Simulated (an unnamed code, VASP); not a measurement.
# Na2Bi: VASP beside the unnamed code

```
Na Bi
1.0
     5.30282    0.00000    0.00000
    -2.65141    4.59238    0.00000
     0.00000    0.00000    3.48730
Na Bi
2 1
Cartesian
  0.0000 3.0616 1.7437
  2.6514 1.5308 1.7437
  0.0000 0.0000 0.0000
```

Alike in both runs: functional PBE; k mesh 12 × 12 × 14; occupations gaussian, width 0.1 eV; no spin polarisation.

The unnamed code relaxed the structure, and its values are those at the end. VASP's run is a single point on that final structure, the one shown.

```csv
,VASP,unnamed code
version,VASP 6.6.1,unnamed code
potentials or method,"VASP PAW PBE potentials, release 64 (Na_pv, Bi_d)","scalar-relativistic, plane waves, PAW"
plane-wave cutoff (eV),500,420
valence electrons in the cell,29,33
```

```tsv
	VASP	unnamed code	unnamed code less VASP
gap on the k mesh at the Fermi level (eV)	none	none	-
pressure (GPa)	0.0	0.0	+0.03
```

A gap of «none» marks a metal or a gap that the smearing closes. VASP's potentials hold 29 valence electrons a cell and the unnamed code's 33, so a difference there can come from the potentials and not from the codes.

Neither program's run includes spin-orbit coupling.

Cost of the runs:

|  | VASP | unnamed code |
| --- | --- | --- |
| wall time | not given | 71 s |
| run on | 1 core | 1 thread |
| processor | virtual AMD Turin | Intel Xeon Platinum 8488C (Sapphire Rapids) |
| launch command | `mpirun -np 1 vasp_std > vasp.out` | `dft run input.yaml --threads 1 --pin off --max-ram 2560MiB --backend cpu --events-out ev --progress --plain --runs-dir out` |

Each time is that of a single run on a shared host, so it is rough. The unnamed code's time covers its whole relaxation, of 5 steps. The unnamed code was a development build. These times show the scale of the cost.
